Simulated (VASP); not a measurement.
Here is a VASP 6.6.1 calculation.

Contents of POSCAR:

```
BaTiO3
1.0
   -2.8276681600     -1.6325549700     -2.3177316100
    2.8276681600     -4.8976649200      0.0000000000
   -2.8276681600     -1.6325549700      4.6354632200
Ba Ti O
2 2 6
Direct
    0.0157454600      0.9951067300      0.9732589900
    0.9842545400      0.5048932700      0.5267410100
    0.5038597100      0.9895382000      0.5036220000
    0.4681402900      0.5104618000      0.0243780000
    0.5305500000      0.2316233900      0.7331572700
    0.4862500000      0.7582766100      0.2399427300
    0.4792171100      0.7573442300      0.7334846100
    0.5375828900      0.2527557700      0.2396153900
    0.9908878400      0.0289311200      0.4795032700
    0.0461121600      0.4710688800      0.0036967300
```

INCAR.step1

```
PREC     = Accurate       # precision mode
ENCUT    = 660            # plane-wave cutoff, eV
ISMEAR   = -1             # smearing method
SIGMA    = 0.05           # smearing width, eV
LREAL    = F              # projectors in reciprocal space
LASPH    = T              # aspherical terms in the spheres
NELM     = 200            # most SCF steps
LMAXMIX  = 4              # l up to which the mixer works
LDAU     = T              # DFT+U
LDAUTYPE = 2            
LDAUL    = -1 2 -1        # shell
LDAUU    = 0 5 0          # U, eV
LDAUJ    = 0 0 0        
NBANDS   = 51             # bands
GGA      = PE             # functional
ALGO     = Normal         # electronic algorithm
EDIFF    = 1E-5           # SCF threshold, eV
LWAVE    = T              # write WAVECAR
LCHARG   = F              # write CHGCAR
GGA_COMPAT= F            
KPAR     = 4
```

INCAR.step2

```
PREC     = Accurate       # precision mode
ENCUT    = 660            # plane-wave cutoff, eV
EDIFF    = 1E-6           # SCF threshold, eV
ISMEAR   = -1             # smearing method
SIGMA    = 0.05           # smearing width, eV
LREAL    = F              # projectors in reciprocal space
LASPH    = T              # aspherical terms in the spheres
NELM     = 200            # most SCF steps
ALGO     = Normal         # electronic algorithm
ISIF     = 2              # what is computed and relaxed
LWAVE    = F              # write WAVECAR
LCHARG   = F              # write CHGCAR
LMAXMIX  = 4              # l up to which the mixer works
LDAU     = T              # DFT+U
LDAUTYPE = 2            
LDAUL    = -1 2 -1        # shell
LDAUU    = 0 5 0          # U, eV
LDAUJ    = 0 0 0        
LDAUPRINT= 1            
METAGGA  = R2SCAN         # meta-GGA
LMIXTAU  = T            
NBANDS   = 51             # bands
ISTART   = 1            
GGA_COMPAT= F            
KPAR     = 4
```

The input KPOINTS:

```
regular mesh
0
Gamma
  7 5 5
```

Potentials or basis: VASP PAW PBE potentials, release 64 (Ba_sv, Ti_sv, O).

The run is started by

```bash
$ cat potpaw_PBE.64/Ba_sv/POTCAR potpaw_PBE.64/Ti_sv/POTCAR potpaw_PBE.64/O/POTCAR > POTCAR
$ cp INCAR.step1 INCAR
$ mpirun -np 4 vasp_std > vasp.out
$ cp INCAR.step2 INCAR
$ mpirun -np 4 vasp_std > vasp.out
```

Problem. What does it give for the band gap on the k mesh?

Solution. 3.24 eV (least direct gap 3.29 eV).

Problem. Estimate the pressure.

Solution. 12.2 GPa.

Eigenvalues of the final occupation matrices:
```csv
site,spin,trace,eigenvalues
site 3 d,1,0.78,0.09 0.09 0.10 0.23 0.26
site 3 d,2,0.78,0.09 0.09 0.10 0.23 0.26
site 4 d,1,0.85,0.10 0.12 0.12 0.23 0.30
site 4 d,2,0.85,0.10 0.12 0.12 0.23 0.30
```

Caveat: the cell stands under pressure; the PAW data sets were made with another functional, which shifts forces and pressure a little; spin-orbit coupling is left out, which moves the levels of the heavy elements. A k mesh can miss the band edges.

Run time: the r2SCAN+U single point behind this (10 atoms in its input) took 6.1 min of wall time on 4 MPI ranks of Intel Xeon 6975P-C (Granite Rapids). The host was shared with other jobs.
